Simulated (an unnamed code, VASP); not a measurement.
## SiMo3 in VASP and in the unnamed code

```
Si Mo
1.0
     4.71574    0.00000    0.00000
     0.00000    4.71574    0.00000
     0.00000    0.00000    4.86159
Si Mo
2 6
Direct
  0.00000 0.00000 0.00000
  0.50000 0.50000 0.50000
  0.25000 0.00000 0.50000
  0.50000 0.75000 0.00000
  0.75000 0.00000 0.50000
  0.50000 0.25000 0.00000
  0.00000 0.50000 0.75000
  0.00000 0.50000 0.25000
```

Change from the starting cell: strain -0.0300 x Voigt [1, 1, 0, 0, 0, 0], atoms carried along.

Alike in both runs: task single point; functional PBEsol; k mesh 8 × 8 × 8; occupations gaussian, width 0.15 eV; no spin polarisation.

|  | VASP | unnamed code |
| --- | --- | --- |
| version | VASP 6.6.1 | unnamed code |
| potentials or method | VASP PAW PBE potentials, release 64 (Si, Mo_sv) | scalar-relativistic, plane waves, PAW |
| plane-wave cutoff (eV) | 520 | 420 |
| valence electrons in the cell | 92 | 92 |

The unnamed code gave:

| Property | Result |
| --- | --- |
| gap on the k mesh at the Fermi level (eV) | none |
| pressure (GPa) | 18.9 |
| traceless stress, the component that is largest in VASP (GPa) | -8.68 |
| rms of the force components (eV/Å) | 0.008 |

Question: Estimate VASP's values.

Answer: gap on the k mesh at the Fermi level (eV): none; pressure (GPa): 19.7; traceless stress, the component that is largest in VASP (GPa): -8.80; rms of the force components (eV/Å): 0.007.

VASP's potentials were made for PBE, not for PBEsol. Atom by atom the forces differ by 0.000 eV/Å (rms over components). A gap of «none» marks a metal or a gap that the smearing closes.

Cost of the runs:

- unnamed code: 9.3 s of wall time on 2 threads of an Intel Xeon Platinum 8488C (Sapphire Rapids), started by `dft run input.yaml --threads 2 --pin off --max-ram 5120MiB --backend cpu --events-out ev --progress --plain --runs-dir out`.

Each time is that of a single run on a host shared with other jobs, which can slow it. A run may also have computed things that aren't shown. The unnamed code was a development build. These times show the scale of the cost.
